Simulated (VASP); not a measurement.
Set up this calculation in VASP 6.6.1, as the native input.

```yaml
Task: single point
Functional: LDA
Potentials_or_basis: VASP PAW LDA potentials, release 64 (Rh_pv)
Cutoff: 500 eV
k_mesh: 18 × 18 × 18
Occupations: gaussian, width 0.1 eV
Spin: no spin polarisation
Dipole_correction: no
Further_INCAR_settings: ALGO = Normal; EDIFF = 1e-06; NBANDS = 14
```

The structure of Rh lies in POSCAR:

```
Rh
1.0
    0.0000000000      1.8770649400      1.8770649400
    1.8770649400      0.0000000000      1.8770649400
    1.8770649400      1.8770649400      0.0000000000
Rh
1
Direct
    0.0000000000      0.0000000000      0.0000000000
```

The input as run:

INCAR

```
SYSTEM = Rh
PREC = Accurate
ENCUT = 500
EDIFF = 1E-6
ISMEAR = 0
SIGMA = 0.1
LREAL = .False.
LASPH = .True.
NELM = 120
ALGO = Normal
ISIF = 2
LWAVE = .False.
LCHARG = .False.
NBANDS = 14
GGA_COMPAT = .False.
```

KPOINTS

```
regular mesh
0
Gamma
  18 18 18
  0 0 0
```

Potentials or basis: VASP PAW LDA potentials, release 64 (Rh_pv).

Launch:

```bash
$ cat potpaw_LDA.64/Rh_pv/POTCAR > POTCAR
$ mpirun -np 1 vasp_std > vasp.out
```

Results of the run:

The pressure is 0.9 GPa and the band gap on the k mesh is zero (an odd number of electrons rules out a gap without spin polarisation).

It took 29 s on 1 thread of Intel Xeon 8481C, on a shared host, peak memory 0.14 GiB.
